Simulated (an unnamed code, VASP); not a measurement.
# One calculation of LiBr, two programs

INCAR

```
PREC     = Accurate       # precision mode
ENCUT    = 750            # plane-wave cutoff, eV
EDIFF    = 1E-6           # SCF threshold, eV
ISMEAR   = 0              # smearing method
SIGMA    = 0.05           # smearing width, eV
LREAL    = F              # projectors in reciprocal space
LASPH    = T              # aspherical terms in the spheres
NELM     = 120            # most SCF steps
ALGO     = Normal         # electronic algorithm
ISIF     = 2              # what is computed and relaxed
LWAVE    = F              # write WAVECAR
LCHARG   = F              # write CHGCAR
GGA      = PS             # functional
NBANDS   = 12             # bands
GGA_COMPAT= F
```

The input KPOINTS:

```
Automatic mesh
0
Gamma
  8 8 8
```

The input POSCAR:

```
LiBr
1.0
    0.0000000000      2.7417382899      2.7417382899
    2.7417382899      0.0000000000      2.7417382899
    2.7417382899      2.7417382899      0.0000000000
Li Br
1 1
Direct
    0.0000000000      0.0000000000      0.0000000000
    0.5000000000      0.5000000000      0.5000000000
```

Input for the unnamed code:

```yaml
crystal:
  lattice:
    - [0.0, 2.7417382899, 2.7417382899]
    - [2.7417382899, 0.0, 2.7417382899]
    - [2.7417382899, 2.7417382899, 0.0]
  atoms:
    - { symbol: Li, position: [0.0, 0.0, 0.0] }
    - { symbol: Br, position: [0.5, 0.5, 0.5] }
basis:
  ecutwfc: 520.0
kpoints:
  mp_grid: { grid: [8, 8, 8] }
hamiltonian:
  xc: pbesol
  pseudopotentials: { kind: paw }
scf:
  occupations: { method: gaussian, width: 0.05 }
output:
  forces: true
  stress: true
  eigenvalues: true
  write_density: true
  write_potential: true
  elf: true
  volumetric_format: npy
```

Alike in both runs: task single point; functional PBEsol; k mesh 8 × 8 × 8; occupations gaussian, width 0.05 eV; no spin polarisation.

```csv
,VASP,unnamed code
version,VASP 6.6.1,unnamed code
potentials or method,"VASP PAW PBE potentials, release 64 (Li_sv, Br), cutoff 750 eV","scalar-relativistic, plane waves, PAW"
valence electrons in the cell,10,10
```

```tsv
	VASP	unnamed code	unnamed code less VASP
gap on the k mesh at the Fermi level (eV)	4.81	4.81	-0.002
least direct gap on the mesh (eV)	4.81	4.81	-0.002
pressure (GPa)	-1.1	-1.1	+0.02
```

VASP's potentials were made for PBE, not for PBEsol. With one functional, cell and mesh, what is left measures potentials, basis and numerics.

Time and hardware:

|  | unnamed code | VASP |
| --- | --- | --- |
| wall time | 2.6 s | not given |
| run on | 1 thread | 1 core |
| processor | Arm Neoverse N1 | Intel Xeon Platinum 8488C (Sapphire Rapids) |
| launch command | `dft run input.yaml --threads 1 --pin off --max-ram 2048MiB --backend cpu --events-out ev --progress --plain --runs-dir out` | `mpirun -np 1 vasp_std > vasp.out` |

Each time is that of a single run on a host shared with other jobs, which can slow it. A time includes anything else that the run computed. The unnamed code was a development build. These times show the scale of the cost.
